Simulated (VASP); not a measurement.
A run of VASP 6.6.1:

File INCAR:

```
SYSTEM = Mg15HO16
ALGO = Normal ; EDIFF = 1E-6
ENCUT = 520 ; GGA_COMPAT = .FALSE.
ISIF = 2 ; ISMEAR = -1
LASPH = .TRUE. ; LCHARG = .FALSE.
LREAL = Auto ; LWAVE = .FALSE.
NBANDS = 86 ; NELECT = 126.0
NELM = 120 ; PREC = Accurate
SIGMA = 0.01
```

KPOINTS

```
Automatic mesh
0
Gamma
  1 1 1
  0.25 0.25 0.25
```

File POSCAR:

```
Mg15HO16
1.0
   -4.2543812303      4.2543812303      4.2543812303
    4.2543812303     -4.2543812303      4.2543812303
    4.2543812303      4.2543812303     -4.2543812303
Mg O H
15 16 1
Direct
    0.0010597617     -0.0045209864     -0.0057457816
    0.0045001266      0.2547854146      0.7613036599
    0.0011274037      0.5071927300      0.5058667057
    0.0045244995      0.7435860326      0.2501262643
    0.2491582621     -0.0005337319      0.7501389745
    0.2568905185      0.2514305746      0.5058961143
    0.2522822697      0.7450160182      0.0075807358
    0.4947271889     -0.0124847884      0.4926055173
    0.4932952908      0.2548134938      0.2501337831
    0.4947945995      0.5025985729      0.0076056597
    0.4932563796      0.7435473348      0.7388259238
    0.7496214970     -0.0001548718      0.2500826131
    0.7453070253      0.2513672752     -0.0057126731
    0.7491819066      0.4994663443      0.7501117034
    0.7372363092      0.7450519983      0.4925863945
    0.0003670122      0.0029096275      0.4978607901
    0.0094410696      0.2597342042      0.2501667891
   -0.0126176858      0.4980095362     -0.0102434876
   -0.0007600824      0.7495014658      0.7501195590
    0.2489114743     -0.0006579144      0.2501044048
    0.2477742539      0.2376792917     -0.0101983279
    0.2488652321      0.4992010993      0.7499518495
    0.2477674230      0.7584600959      0.5105270251
    0.5048074374      0.0029263954      0.0023505626
    0.4992085684      0.2494904513      0.7501414865
    0.5081354567      0.4980589833      0.5104911330
    0.5115395698      0.7618400203      0.2501227149
    0.7490459867     -0.0006889385      0.7502091662
    0.7525855278      0.2506350930      0.4978543446
    0.7490850942      0.4992676012      0.2501301974
    0.7525959583      0.7550976196      0.0022979392
    0.1255080257      0.3755815861      0.2498771979
```

Potentials or basis: VASP PAW LDA potentials, release 64 (Mg, O, H).

Run with:

```console
$ cat potpaw_LDA.64/Mg/POTCAR potpaw_LDA.64/O/POTCAR potpaw_LDA.64/H/POTCAR > POTCAR
$ mpirun -np 1 vasp_std > vasp.out
```

Hardware: 1 thread of Intel Xeon 8481C, with other jobs on the host.

**Question.** Estimate the wall time of this run.

**Answer.** It took 78 s on 1 thread of Intel Xeon 8481C (shared host), peak memory 0.34 GiB. Counts: scf iterations 31, k points 1.
